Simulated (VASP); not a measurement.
The system is Be3Zn2Se5.

```
CELL_PARAMETERS angstrom
-3.84401 0.03062 0.02227
-0.03153 0.03698 5.18548
1.86062 9.83498 -2.53807
ATOMIC_POSITIONS crystal
Be 0.60761 0.60640 0.19062
Be 0.00045 0.98630 0.00556
Be 0.40630 0.39883 0.81673
Zn 0.80527 0.79242 0.60338
Zn 0.17937 0.20799 0.39227
Se 0.69535 0.47233 0.38957
Se 0.90597 0.64142 0.81587
Se 0.10551 0.83587 0.18513
Se 0.31514 0.07797 0.60937
Se 0.47902 0.23048 0.99149
```

- Program: VASP 6.6.1
- Task: relaxation of cell and atoms
- Functional: PBE
- Potentials or basis: VASP PAW PBE potentials, release 64 (Be, Zn, Se)
- Cutoff: 600 eV
- k mesh: 4 × 4 × 4
- Occupations: gaussian, width 0.1 eV
- Spin: no spin polarisation

At the start: pressure 0.9 GPa; volume 19.67 Å³/atom.

Q: Where does the relaxation end?

A: Over 15 steps the energy falls by 37.0 meV/atom and the volume is 19.73 Å³/atom (+0.3 %); space group P1 (No. 1, to 0.1 Å) before, Imm2 (No. 44, to 0.1 Å).

Step by step:
```
step  energy change (eV)  largest force (eV/Å)  pressure (GPa)  volume (Å³)
   1              0.0000                1.2393            0.89       196.69
   2             -0.2677                0.4913           -0.69       199.77
   3             -0.2815                0.3645           -1.03       200.70
   4             -0.3405                0.2473            0.01       197.38
   5             -0.3459                0.2498            0.48       196.05
   6             -0.3608                0.1201            0.03       197.31
   7             -0.3621                0.1301           -0.12       197.79
   8             -0.3658                0.0703           -0.05       197.56
   9             -0.3664                0.0732            0.00       197.44
  10             -0.3680                0.0484            0.03       197.35
  11             -0.3688                0.0570            0.07       197.22
  12             -0.3697                0.0287           -0.08       197.57
  13             -0.3697                0.0280           -0.12       197.68
  14             -0.3700                0.0280            0.06       197.15
  15             -0.3701                0.0223            0.01       197.28
```

Final structure:
```
Be Zn Se
1.0
    -3.82298    0.00079   -0.00146
    -0.00021    0.00147    5.37512
     1.90905    9.59945   -2.68888
Be Zn Se
3 2 5
Direct
  0.59214 0.59051 0.18483
  0.00032 0.99400 0.99990
  0.40694 0.40524 0.81497
  0.80645 0.80429 0.60914
  0.19427 0.19609 0.39129
  0.69052 0.47279 0.38333
  0.90843 0.63999 0.81721
  0.09113 0.82331 0.18272
  0.30968 0.08941 0.61672
  0.50012 0.23437 0.99989
```

Time and hardware: the PBE cell relaxation behind this (10 atoms in its input) took 26 min of wall time on one MPI rank of AMD EPYC 9R45 (Zen 5). The command was `mpirun -np 1 vasp_std > vasp.out`. The host was shared, so the time is rough.
